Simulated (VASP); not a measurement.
The system is Cs2SnBr6.

```
Cs Sn Br
1.0
     0.00000    5.49314    5.49314
     5.49314    0.00000    5.49314
     5.49314    5.49314    0.00000
Cs Sn Br
2 1 6
Direct
  0.75000 0.75000 0.75000
  0.25000 0.25000 0.25000
  0.00000 0.00000 0.00000
  0.23935 0.23935 0.76065
  0.76065 0.76065 0.23935
  0.76065 0.23935 0.23935
  0.23935 0.76065 0.23935
  0.23935 0.76065 0.76065
  0.76065 0.23935 0.76065
```

| Item | Value |
| --- | --- |
| Program | VASP 6.6.1 |
| Task | relaxation of cell and atoms |
| Functional | PBEsol |
| Dispersion | D3(BJ) |
| Potentials or basis | VASP PAW PBE potentials, release 64 (Cs_sv, Sn_d, Br) |
| Cutoff | 600 eV |
| k mesh | 4 × 4 × 4 |
| Occupations | gaussian, width 0.02 eV |
| Spin | no spin polarisation |

At the start: pressure -1.4 GPa; volume 36.83 Å³/atom.

**Question.** Where does the relaxation end?

**Answer.** Over 12 steps the energy falls by 24.4 meV/atom and the volume is 32.25 Å³/atom (-12.5 %); space group Fm-3m (No. 225, to 0.1 Å) before and after.

Step by step:
| step | energy change (eV) | largest force (eV/Å) | pressure (GPa) | volume (Å³) |
| --- | --- | --- | --- | --- |
| 1 | 0.0000 | 0.0070 | -1.43 | 331.51 |
| 2 | -0.0829 | 0.3577 | -0.23 | 315.99 |
| 3 | -0.0846 | 0.4204 | -0.01 | 313.62 |
| 4 | -0.1328 | 0.3510 | 0.01 | 307.97 |
| 5 | -0.2132 | 0.1380 | 0.25 | 291.41 |
| 6 | -0.2156 | 0.0785 | 0.37 | 287.27 |
| 7 | -0.2158 | 0.0904 | 0.34 | 288.10 |
| 8 | -0.2142 | 0.0966 | -0.41 | 293.61 |
| 9 | -0.2192 | 0.0047 | -0.01 | 290.54 |
| 10 | -0.2192 | 0.0064 | 0.00 | 290.49 |
| 11 | -0.2192 | 0.0048 | 0.00 | 290.41 |
| 12 | -0.2192 | 0.0011 | 0.00 | 290.23 |

Final structure:
```yaml
crystal:
  lattice:
    - [0.00000, 5.25497, 5.25497]
    - [5.25497, 0.00000, 5.25497]
    - [5.25497, 5.25497, 0.00000]
  atoms:
    - { symbol: Cs, position: [0.75000, 0.75000, 0.75000] }
    - { symbol: Cs, position: [0.25000, 0.25000, 0.25000] }
    - { symbol: Sn, position: [0.00000, 0.00000, 0.00000] }
    - { symbol: Br, position: [0.24864, 0.24864, 0.75136] }
    - { symbol: Br, position: [0.75136, 0.75136, 0.24864] }
    - { symbol: Br, position: [0.75136, 0.24864, 0.24864] }
    - { symbol: Br, position: [0.24864, 0.75136, 0.24864] }
    - { symbol: Br, position: [0.24864, 0.75136, 0.75136] }
    - { symbol: Br, position: [0.75136, 0.24864, 0.75136] }
```

Caveat: the PAW data sets were made with another functional, which shifts forces and pressure a little.

Timing: the PBEsol+D3(BJ) cell relaxation behind this (9 atoms in its input) needed 17 min (wall time) on one MPI rank of Intel Xeon 6975P-C (Granite Rapids). Launch command: `mpirun -np 1 vasp_std > vasp.out`. The host was shared with other jobs, which can slow a run.
